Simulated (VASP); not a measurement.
# Ca (Pm-3m) in VASP: single point with LDA

Aim: the single point of Ca with LDA.

Program: VASP 6.6.1. These are calculated values, not measurements. Logs are shortened: lines on timing, memory, paths and dates and some standing lists are left out, and cuts for length are marked.

## 1. The cell of the first run

It takes space group Pm-3m (No. 221, cubic). Conventional cell: a = 3.489 Å, b = 3.489 Å, c = 3.489 Å, α = 90.00°, β = 90.00°, γ = 90.00°. Ca (site symmetry m-3m) has 6 Ca at 3.49 Å within 4.6 Å.

This isn't the form of Ca at room conditions, which is fcc.

## 2. Single point, LDA

The input, INCAR:

```
PREC = Accurate ; ENCUT = 500
EDIFF = 1E-6 ; ISMEAR = 0
SIGMA = 0.15 ; LREAL = False
LASPH = True ; NELM = 120
ALGO = Normal ; ISIF = 2
LWAVE = False ; LCHARG = False
GGA = CA ; NBANDS = 11
GGA_COMPAT = False
```

The input, KPOINTS:

```
regular mesh
0
Gamma
  16 16 16
```

The input, POSCAR:

```
Ca
1.0
    3.4886563400      0.0000000000      0.0000000000
    0.0000000000      3.4886563400      0.0000000000
    0.0000000000      0.0000000000      3.4886563400
Ca
1
Direct
    0.0000000000      0.0000000000      0.0000000000
```

Potentials or basis: VASP PAW LDA potentials, release 64 (Ca_sv).

The run is started by

```sh
cat potpaw_LDA.64/Ca_sv/POTCAR > POTCAR
mpirun -np 1 vasp_std > vasp.out
```

OUTCAR:

```text
PREC = Accurate
   ENCUT = 500
   EDIFF = 1E-6
   ISMEAR = 0
   LREAL = False
   LASPH = True
   NELM = 120
   ISIF = 2
   GGA = CA

 ion  position               nearest neighbor table
   1  0.000  0.000  0.000-

  LATTYP: Found a simple cubic cell.
 ALAT       =     3.4886563400

  Lattice vectors:

 A1 = (   3.4886563400,   0.0000000000,   0.0000000000)
 A2 = (   0.0000000000,   3.4886563400,   0.0000000000)
 A3 = (   0.0000000000,   0.0000000000,   3.4886563400)

Analysis of symmetry for initial positions (statically):
=====================================================================
 Subroutine PRICEL returns:
 Original cell was already a primitive cell.

 Routine SETGRP: Setting up the symmetry group for a
 simple cubic supercell.

 Subroutine GETGRP returns: Found 48 space group operations
 (whereof 48 operations were pure point group operations)
 out of a pool of 48 trial point group operations.

The static configuration has the point symmetry O_h .

Analysis of symmetry for dynamics (positions and initial velocities):
=====================================================================
 Subroutine PRICEL returns:
 Original cell was already a primitive cell.

 Routine SETGRP: Setting up the symmetry group for a
 simple cubic supercell.

 Subroutine GETGRP returns: Found 48 space group operations
 (whereof 48 operations were pure point group operations)
 out of a pool of 48 trial point group operations.

The dynamic configuration has the point symmetry O_h .

 Subroutine INISYM returns: Found 48 space group operations
 (whereof 48 operations are pure point group operations),
 and found     1 'primitive' translations

----------------------------------------------------------------------------------------

                                     Primitive cell

  volume of cell :      42.4595

  direct lattice vectors                    reciprocal lattice vectors
     3.488656340  0.000000000  0.000000000     0.286643310  0.000000000  0.000000000
     0.000000000  3.488656340  0.000000000     0.000000000  0.286643310  0.000000000
     0.000000000  0.000000000  3.488656340     0.000000000  0.000000000  0.286643310

  length of vectors
     3.488656340  3.488656340  3.488656340     0.286643310  0.286643310  0.286643310

[... 83 lines left out ...]
   NFREE  =      0    steps in history (QN), initial steepest desc. (CG)
   ISIF   =      2    stress and relaxation
   ISYM   =      2    0-nonsym 1-usesym 2-fastsym
   POTIM  = 0.5000    time-step for ionic-motion
   TEBEG  =    0.0;   TEEND  =   0.0 temperature during run
   PSTRESS=    0.0 pullay stress
   NELECT =      10.0000    total number of electrons
   NUPDOWN=      -1.0000    fix difference up-down
   EMIN   =  10.00;   EMAX   =-10.00  energy-range for DOS
   EFERMI =   0.00;   METHOD = LEGACY
   ISMEAR =     0;   SIGMA  =   0.15  broadening in eV -4-tet -1-fermi 0-gaus
   EFERMI_NEDOS =   21; number of points for ismear=-14 and -15
   IALGO  =     38    algorithm
   IMIX   =      4    mixing-type and parameters
     AMIX     =   0.40;   BMIX     =  1.00
     AMIX_MAG =   1.60;   BMIX_MAG =  1.00
  volume/ion in A,a.u.               =      42.46       286.53
  Fermi-wavevector in a.u.,A,eV,Ry     =   1.010997  1.910508 13.906725  1.022115
  Thomas-Fermi vector in A             =   2.144020
   LORBIT       =      0    0 simple, 1 ext, 2 COOP (PROOUT), +10 PAW based schemes
   GGA     = CA    functional components
   LHFCALC =     F    Hartree Fock is set to
   AEXX    =    0.0000 exact exchange contribution
   IVDW    =     0    specifies the selected vdW correction
   LEPSILON=     F    determine dielectric tensor
   LRPA    =     F    only Hartree local field effects (RPA)
 non-spin polarized calculation
 Gauss-broadening in eV      SIGMA  =   0.15
  energy-cutoff  :      500.00
  volume of cell :       42.46
 maximum number of plane-waves:      1108
 NGX is ok and might be reduce to    28

 number of electron      10.0000000 magnetization

 number of electron       9.9999999 magnetization

 Free energy of the ion-electron system (eV)
  ---------------------------------------------------
  ext. energy  EPLUGINS =         0.00000000
  ---------------------------------------------------
  free energy    TOTEN  =        -1.81388577 eV

  energy without entropy =       -1.80158456  energy(sigma->0) =       -1.80773517

 E-fermi :   1.6425     XC(G=0):  -7.9198

 val. band max:        1.6160507351   @ k =   0.4375   0.3125   0.3125
 cond. band min:       1.6533356958   @ k =   0.5000   0.3750   0.2500
 fundamental gap:      0.0372849606
 Fermi energy:         1.6425088972

 k-point     1 :       0.0000    0.0000    0.0000
  band No.  band energies     occupation
      1     -40.0464      2.00000
      2     -21.2198      2.00000
      3     -21.2198      2.00000
      4     -21.2198      2.00000
      5      -2.2086      2.00000
      6       2.3654      0.00000
      7       2.3654      0.00000
      8       5.7007      0.00000
      9       5.7007      0.00000
     10       5.7007      0.00000
     11      10.3390      0.00000
[... 309 lines left out ...]
 k-point    24 :       0.5000    0.1250    0.0000
  band No.  band energies     occupation
      1     -40.0223      2.00000
      2     -21.4497      2.00000
      3     -21.2332      2.00000
      4     -21.1970      2.00000
      5       0.6556      2.00000
      6       1.2512      1.99977
      7       2.9817      0.00000
      8       4.3593      0.00000
      9       4.4941      0.00000
     10       5.6280      0.00000
     11       6.8843      0.00000

 [... further k-points ...]

------------------------ aborting loop because EDIFF is reached ----------------------------------------

  FORCE on cell =-STRESS in cart. coord.  units (eV):
  Direction    XX          YY          ZZ          XY          YZ          ZX
  --------------------------------------------------------------------------------------
  -------------------------------------------------------------------------------------
  Total       -0.3205834     -0.3205834     -0.3205834      0.0000000      0.0000000      0.0000000
  in kB      -12.0969807    -12.0969807    -12.0969807      0.0000000      0.0000000      0.0000000
  external PRESSURE =     -12.0969807 kB  Pullay stress =       0.0000000 kB

 VOLUME and BASIS-vectors are now :
 -----------------------------------------------------------------------------
  energy-cutoff  :      500.00
  volume of cell :       42.46
      direct lattice vectors                 reciprocal lattice vectors
     3.488656340  0.000000000  0.000000000     0.286643310  0.000000000  0.000000000
     0.000000000  3.488656340  0.000000000     0.000000000  0.286643310  0.000000000
     0.000000000  0.000000000  3.488656340     0.000000000  0.000000000  0.286643310

 POSITION                                       TOTAL-FORCE (eV/Angst)
 -----------------------------------------------------------------------------------
      0.00000      0.00000      0.00000         0.000000      0.000000      0.000000
 -----------------------------------------------------------------------------------
    total drift:                               -0.000000     -0.000000     -0.000000

  FREE ENERGIE OF THE ION-ELECTRON SYSTEM (eV)
  ---------------------------------------------------
  free  energy   TOTEN  =        -1.8138857672 eV

  energy  without entropy=       -1.8015845634  energy(sigma->0) =       -1.80773517
```

Run time: 49 s. Hardware: 1 thread of Intel Xeon 8481C, shared host; peak memory 0.19 GiB.

Results:

* Free energy: -1.8139 eV
* Pressure: -1.2 GPa
* Band gap on the k mesh: zero (bands 5 and 6 overlap by 1.04 eV)

Levels at points of the mesh, in eV from the Fermi level:
| k point | band 3 | band 4 | band 5 | band 6 | band 7 | band 8 |
| --- | --- | --- | --- | --- | --- | --- |
| (0.00, 0.00, 0.00) | -22.86 | -22.86 | -3.85 | 0.72 | 0.72 | 4.06 |
| (0.50, 0.00, 0.00) | -22.84 | -22.84 | -1.23 | -0.40 | 1.22 | 2.81 |
| (0.50, 0.50, 0.00) | -23.07 | -22.82 | -0.39 | 0.82 | 2.43 | 2.43 |
| (0.50, 0.50, 0.50) | -23.04 | -23.04 | 0.64 | 0.64 | 0.64 | 4.84 |

The gap in the log of VASP goes by the Fermi energy; the results here count the filled bands.